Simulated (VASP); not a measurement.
# Ca (P6_3/mmc) in VASP: a series of runs, part 2 of 3

VASP 6.6.1. The steps go on from the part before.

**3. Electric field gradients, LDA**

File INCAR:

```
SYSTEM = Ca
ALGO = Normal
EDIFF = 1E-8
ENCUT = 520
ISIF = 2
ISMEAR = -1
LASPH = .True.
LCHARG = .False.
LEFG = .True.
LREAL = .False.
LWAVE = .False.
NBANDS = 17
NELM = 60
PREC = Accurate
SIGMA = 0.08
```

File KPOINTS:

```
k-points
0
Gamma
  11 11 6
  0 0 0
```

File POSCAR:

```
Ca
1.0
    3.9799995206      0.0000000000      0.0000000000
   -1.9899997603      3.4467806919      0.0000000000
    0.0000000000      0.0000000000      6.5200000000
Ca
2
Direct
    0.3333333333      0.6666666667      0.2500000000
    0.6666666667      0.3333333333      0.7500000000
```

Potentials or basis: VASP PAW LDA potentials, release 64 (Ca_sv).

The run is started by

```
$ cat potpaw_LDA.64/Ca_sv/POTCAR > POTCAR
$ mpirun -np 1 vasp_std > vasp.out
```

OUTCAR:

```text
SYSTEM = Ca
   EDIFF = 1E-8
   ENCUT = 520
   ISIF = 2
   ISMEAR = -1
   LASPH = .True.
   LREAL = .False.
   NELM = 60
   PREC = Accurate

 ion  position               nearest neighbor table
   1  0.333  0.667  0.250-
   2  0.667  0.333  0.750-

  LATTYP: Found a hexagonal cell.
 ALAT       =     3.9799995206
 C/A-ratio  =     1.6381911521

  Lattice vectors:

 A1 = (   3.9799995206,   0.0000000000,   0.0000000000)
 A2 = (  -1.9899997603,   3.4467806919,   0.0000000000)
 A3 = (   0.0000000000,   0.0000000000,   6.5200000000)

Analysis of symmetry for initial positions (statically):
=====================================================================
 Subroutine PRICEL returns:
 Original cell was already a primitive cell.

 Routine SETGRP: Setting up the symmetry group for a
 hexagonal supercell.

 Subroutine GETGRP returns: Found 24 space group operations
 (whereof 12 operations were pure point group operations)
 out of a pool of 24 trial point group operations.

The static configuration has the point symmetry D_3d.
 The point group associated with its full space group is D_6h.

Analysis of symmetry for dynamics (positions and initial velocities):
=====================================================================
 Subroutine PRICEL returns:
 Original cell was already a primitive cell.

 Routine SETGRP: Setting up the symmetry group for a
 hexagonal supercell.

 Subroutine GETGRP returns: Found 24 space group operations
 (whereof 12 operations were pure point group operations)
 out of a pool of 24 trial point group operations.
[... 158 lines left out ...]
  band No.  band energies     occupation
      1     -40.1275      2.00000
      2     -40.1166      2.00000
      3     -21.4548      2.00000
      4     -21.3612      2.00000
      5     -21.3612      2.00000
      6     -21.3451      2.00000
[... 457 lines left out ...]
      4     -21.3968      2.00000
      5     -21.3922      2.00000
      6     -21.3725      2.00000
[... 9 lines left out ...]
     16       4.2181      0.00000
     17       4.4149      0.00000

 [... further k-points ...]

------------------------ aborting loop because EDIFF is reached ----------------------------------------

  FORCE on cell =-STRESS in cart. coord.  units (eV):
  Direction    XX          YY          ZZ          XY          YZ          ZX
  --------------------------------------------------------------------------------------
  -------------------------------------------------------------------------------------
  Total       -1.3125929     -1.3125929     -1.2866864     -0.0000000      0.0000000      0.0000000
  in kB      -23.5123683    -23.5123683    -23.0483067     -0.0000000      0.0000000      0.0000000
  external PRESSURE =     -23.3576811 kB  Pullay stress =       0.0000000 kB

 VOLUME and BASIS-vectors are now :
 -----------------------------------------------------------------------------
  energy-cutoff  :      520.00
  volume of cell :       89.44
      direct lattice vectors                 reciprocal lattice vectors
     3.979999521  0.000000000  0.000000000     0.251256312  0.145062899  0.000000000
    -1.989999760  3.446780692  0.000000000     0.000000000  0.290125798  0.000000000
     0.000000000  0.000000000  6.520000000     0.000000000  0.000000000  0.153374233

 POSITION                                       TOTAL-FORCE (eV/Angst)
 -----------------------------------------------------------------------------------
     -0.00000      2.29785      1.63000         0.000000      0.000000      0.000000
      1.99000      1.14893      4.89000        -0.000000      0.000000      0.000000
 -----------------------------------------------------------------------------------
    total drift:                               -0.000000      0.000000     -0.000000

  FREE ENERGIE OF THE ION-ELECTRON SYSTEM (eV)
  ---------------------------------------------------
  free  energy   TOTEN  =        -4.3268339382 eV

  energy  without entropy=       -4.2734383440  energy(sigma->0) =       -4.30013614

 Electric field gradients (V/A^2)
---------------------------------------------------------------------
 ion       V_xx      V_yy      V_zz      V_xy      V_xz      V_yz
---------------------------------------------------------------------
   1       1.396     1.396    -2.792    -0.000     0.000    -0.000
   2       1.396     1.396    -2.792    -0.000    -0.000     0.000
---------------------------------------------------------------------

 Electric field gradients after diagonalization (V/A^2)
 (convention: |V_zz| > |V_xx| > |V_yy|)
----------------------------------------------------------------------
 ion       V_xx      V_yy      V_zz     asymmetry (V_yy - V_xx)/ V_zz
----------------------------------------------------------------------
   1       1.397     1.396    -2.792       0.000
   2       1.397     1.396    -2.792       0.000
----------------------------------------------------------------------

           NMR quadrupolar parameters

 Cq : quadrupolar parameter    Cq=e*Q*V_zz/h
 eta: asymmetry parameters     (V_yy - V_xx)/ V_zz
 Q  : nuclear electric quadrupole moment in mb (millibarn)
----------------------------------------------------------------------
 ion       Cq(MHz)       eta       Q (mb)
----------------------------------------------------------------------
   1      -0.007       0.000       1.000
   2      -0.007       0.000       1.000
----------------------------------------------------------------------
```

OSZICAR:

```text
N       E                     dE             d eps       ncg     rms          rms(c)
DAV:   1     0.169035829684E+03    0.16904E+03   -0.10055E+04  2176   0.105E+03
DAV:   2     0.479927621544E+01   -0.16424E+03   -0.16230E+03  2473   0.312E+02
DAV:   3    -0.402762821141E+01   -0.88269E+01   -0.87510E+01  4223   0.526E+01
DAV:   4    -0.433342351869E+01   -0.30580E+00   -0.30525E+00  2743   0.103E+01
DAV:   5    -0.434913458708E+01   -0.15711E-01   -0.15704E-01  3671   0.149E+00    0.326E+00
DAV:   6    -0.433158298296E+01    0.17552E-01   -0.30241E-02  2828   0.160E+00    0.198E+00
DAV:   7    -0.432771835514E+01    0.38646E-02   -0.38607E-02  2842   0.204E+00    0.136E-01
DAV:   8    -0.432681672704E+01    0.90163E-03   -0.40465E-03  2735   0.522E-01    0.217E-02
DAV:   9    -0.432683562938E+01   -0.18902E-04   -0.29474E-04  3893   0.800E-02    0.163E-02
DAV:  10    -0.432683368480E+01    0.19446E-05   -0.33597E-05  2730   0.543E-02    0.780E-03
DAV:  11    -0.432683406890E+01   -0.38410E-06   -0.30338E-06  3230   0.171E-02    0.334E-03
DAV:  12    -0.432683393811E+01    0.13079E-06   -0.21124E-07  3991   0.314E-03    0.670E-04
DAV:  13    -0.432683393824E+01   -0.12710E-09   -0.29286E-08  2558   0.126E-03
   1 F= -.43268339E+01 E0= -.43001361E+01  d E =-.533956E-01
```

Wall time 84 s (1 thread of Oxide Virtual Turin-like, shared host); peak memory 0.18 GiB.

Results:

```yaml
Free_energy: -4.3268 eV
Pressure: -2.3 GPa
Band_gap_on_the_k_mesh: zero (bands 10 and 11 overlap by 0.37 eV)
Largest_electric_field_gradient_by_atom: Ca -2.8 V/Å²
```

Electric field gradients, principal values (V/Å²):
```tsv
atom	least	middle	greatest (by size)
1 Ca	1.396	1.397	-2.792
2 Ca	1.396	1.397	-2.792
```

Caveat: without QUAD_EFG the Cq values of the log hold for a quadrupole moment of 1 mb, not for the nuclei.

(Continued in part 3 of 3.)
